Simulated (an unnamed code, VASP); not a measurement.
## PtSe in VASP and in the unnamed code

Contents of INCAR:

```
SYSTEM = PtSe
PREC = Accurate
ENCUT = 600
EDIFF = 1E-7
ISMEAR = -1
SIGMA = 0.05
LREAL = .FALSE.
LASPH = .TRUE.
NELM = 150
ALGO = Normal
ISIF = 3
LWAVE = .FALSE.
LCHARG = .FALSE.
LMAXMIX = 4
LDAU = .TRUE.
LDAUTYPE = 2
LDAUL = 2 -1
LDAUU = 1 0
LDAUJ = 0 0
LDAUPRINT = 1
GGA = PE
IBRION = 2
NSW = 60
EDIFFG = -0.01
```

The input KPOINTS:

```
regular mesh
0
G
  8 8 8
  0 0 0
```

Contents of POSCAR:

```
PtSe
1.0
    0.0000000000      2.7984111300      2.7984111300
    2.7984111300      0.0000000000      2.7984111300
    2.7984111300      2.7984111300      0.0000000000
Pt Se
1 1
Direct
    0.5000000000      0.5000000000      0.5000000000
    0.0000000000      0.0000000000      0.0000000000
```

The input input.yaml:

```yaml
crystal:
  lattice:
    - [0.0, 2.79841113, 2.79841113]
    - [2.79841113, 0.0, 2.79841113]
    - [2.79841113, 2.79841113, 0.0]
  atoms:
    - { symbol: Pt, position: [0.5, 0.5, 0.5] }
    - { symbol: Se, position: [0.0, 0.0, 0.0] }
hamiltonian:
  xc: pbe
  pseudopotentials: { kind: paw }
  hubbard: { sites: [{ species: Pt, l: d, u_eff: 1.0 }] }
kpoints:
  mp_grid: { grid: [8, 8, 8] }
scf:
  occupations: { method: fermi_dirac, width: 0.05 }
output:
  forces: true
  stress: true
  eigenvalues: true
  write_density: true
  write_potential: true
  elf: true
  volumetric_format: npy
relax:
  f_tol: 0.01
  max_steps: 40
  cell: { stress_tol: 0.05 }
```

Alike in both runs: task relaxation of cell and atoms; functional PBE; k mesh 8 × 8 × 8; occupations fermi-dirac, width 0.05 eV; no spin polarisation; Hubbard terms Pt d U = 1.0 eV.

|  | VASP | unnamed code |
| --- | --- | --- |
| version | VASP 6.6.1 | unnamed code |
| potentials or method | VASP PAW PBE potentials, release 64 (Pt, Se) | unnamed-code PAW |
| plane-wave cutoff (eV) | 600 | 420 |
| valence electrons in the cell | 16 | 34 |

|  | VASP | unnamed code | unnamed code less VASP |
| --- | --- | --- | --- |
| gap on the k mesh at the Fermi level, each at its own relaxed structure (eV) | none | none | - |
| relaxed volume (Å³/atom) | 18.37 | 18.48 | +0.108 |
| relaxed cell length with the largest relative difference (Å) | 3.732 | 3.739 | +0.0073 |

The programs project onto different local orbitals, so the same U acts differently, and such runs can settle in different states. A gap of «none» marks a metal or a gap that the smearing closes. VASP's potentials hold 16 valence electrons a cell and the unnamed code's 34, so a difference there can come from the potentials and not from the codes.

Neither program's run includes spin-orbit coupling. Noted on VASP's run: the volume moved by over 15 %. Noted on the unnamed code's run: the volume moved by over 15 %; the plane-wave basis is chosen anew once the cell has moved, so the energies of steps on either side of that aren't comparable.

How long it took:

|  | VASP | unnamed code |
| --- | --- | --- |
| wall time | not given | 6.2 s |
| run on | 1 core | 2 threads |
| processor | Intel Xeon 8259CL | Intel Xeon Platinum 8488C (Sapphire Rapids) |
| launch command | `mpirun -np 1 vasp_std > vasp.out` | `dft run input.yaml --threads 2 --pin off --max-ram 5632MiB --backend cpu --events-out ev --progress --plain --runs-dir out` |

Each run was timed once on a host shared with other jobs, which can slow it. The unnamed code's time covers its whole relaxation, of 6 steps. The unnamed code was a development build.
